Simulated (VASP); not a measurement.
# ZnS: single point with r2SCAN

ZnS:

```xyz
2
Lattice="0.0000 2.6946 2.6946 2.6946 0.0000 2.6946 2.6946 2.6946 0.0000" Properties=species:S:1:pos:R:3 pbc="T T T"
Zn    0.0000    0.0000    0.0000
S     4.0418    4.0418    4.0418
```

* Program: VASP 6.6.1
* Task: single point
* Functional: r2SCAN
* Potentials or basis: VASP PAW PBE potentials, release 64 (Zn, S)
* Cutoff: 550 eV
* k mesh: 8 × 8 × 8
* Occupations: gaussian, width 0.02 eV
* Spin: no spin polarisation
* Dipole correction: no
* Further INCAR settings: ALGO = Normal; EDIFF = 1e-06; NBANDS = 16

```json
{
 "Pressure": "0.0 GPa",
 "Band gap on the k mesh": "2.71 eV"
}
```

Levels at points of the mesh, in eV from the valence-band top:
| k point | band 7 | band 8 | band 9 | band 10 | band 11 | band 12 |
| --- | --- | --- | --- | --- | --- | --- |
| (0.00, 0.00, 0.00) | 0.00 | 0.00 | 0.00 | 2.71 | 6.90 | 6.90 |
| (0.50, 0.00, 0.00) | -5.45 | -0.90 | -0.90 | 3.83 | 7.39 | 7.39 |
| (0.50, 0.50, 0.00) | -4.65 | -2.31 | -2.31 | 3.71 | 4.48 | 11.83 |

Wall time 83 s on 1 thread of Intel Xeon 8481C, on a shared host, peak memory 0.18 GiB.

Caveat: the PAW data sets were made with another functional, which shifts forces and pressure a little.
